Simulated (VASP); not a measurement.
**Hf6MgO16 (a cell with a defect): single point with PBE**

The system is Hf6MgO16 (a cell with a defect).

```
CELL_PARAMETERS angstrom
0.00000 5.06970 5.10173
5.29432 0.00000 5.10173
5.29432 5.06970 0.00000
ATOMIC_POSITIONS crystal
Hf 0.24700 0.02559 0.01320
Hf 0.77999 0.99195 0.47130
Hf 0.22530 0.04544 0.48991
Hf 0.71491 0.53068 0.01042
Hf 0.23063 0.50894 0.46376
Hf 0.77416 0.99925 0.95042
Mg 0.64115 0.51912 0.59005
O 0.98454 0.28174 0.10457
O 0.53936 0.85265 0.52740
O 0.37752 0.44201 0.67303
O 0.92697 0.93781 0.16470
O 0.14103 0.38211 0.33502
O 0.61336 0.91049 0.82394
O 0.36757 0.67918 0.12158
O 0.83585 0.17817 0.59104
O 0.13384 0.86706 0.40501
O 0.67599 0.33683 0.90608
O 0.42784 0.06377 0.14231
O 0.90021 0.60468 0.65960
O 0.19944 0.16801 0.71507
O 0.72919 0.66430 0.19300
O 0.09189 0.82332 0.80408
O 0.56179 0.28836 0.34333
```

```
Program                : VASP 6.6.1
Task                   : single point
Functional             : PBE
Potentials or basis    : VASP PAW PBE potentials, release 64 (Hf_pv, Mg, O)
Cutoff                 : 520 eV
k mesh                 : 1 × 1 × 1, shifted
Occupations            : fermi-dirac, width 0.01 eV
Spin                   : no spin polarisation
Dipole correction      : no
Charge                 : -4
Further INCAR settings : ALGO = Normal; EDIFF = 1e-06; NBANDS = 96; NELECT = 162.0
```

| Item | Value |
| --- | --- |
| Largest force | 0.788 eV/Å |

Forces in eV/Å, atoms in the order of the input:
```
Hf   0.194  0.317 -0.098
Hf  -0.035 -0.034 -0.064
Hf  -0.142  0.027  0.089
Hf  -0.020 -0.155 -0.006
Hf  -0.116  0.061 -0.105
Hf   0.049  0.032 -0.048
Mg  -0.662  0.103  0.414
O   -0.036 -0.102  0.031
O    0.148 -0.103  0.009
O    0.024 -0.204  0.155
O    0.098 -0.029 -0.143
O    0.112  0.296 -0.102
O   -0.006  0.143  0.045
O    0.031 -0.017 -0.062
O   -0.035 -0.038 -0.029
O    0.122 -0.004  0.076
O   -0.025  0.109 -0.057
O    0.112 -0.263 -0.186
O    0.135 -0.110  0.108
O   -0.120  0.068  0.002
O    0.087  0.017 -0.131
O    0.176 -0.228 -0.065
O   -0.092  0.114  0.166
```

Levels at points of the mesh, in eV from the Fermi level:
```tsv
k point	band 78	band 79	band 80	band 81	band 82	band 83	band 84	band 85
(0.25, 0.25, 0.25)	-0.35	-0.24	-0.13	-0.05	0.05	4.67	4.89	4.97
```

Wall time 2.8 min on 1 thread of Intel(R) Xeon(R) 6975P-C (Granite Rapids) (shared host), peak memory 0.45 GiB.

Caveat: the k points lie up to 1.06 Å⁻¹ apart; the cell carries a net charge on a neutralising background, which shifts energy and pressure; the cell is charged against a uniform background, so pressure and absolute levels hang on convention; spin-orbit coupling is left out, which moves the levels of the heavy elements.
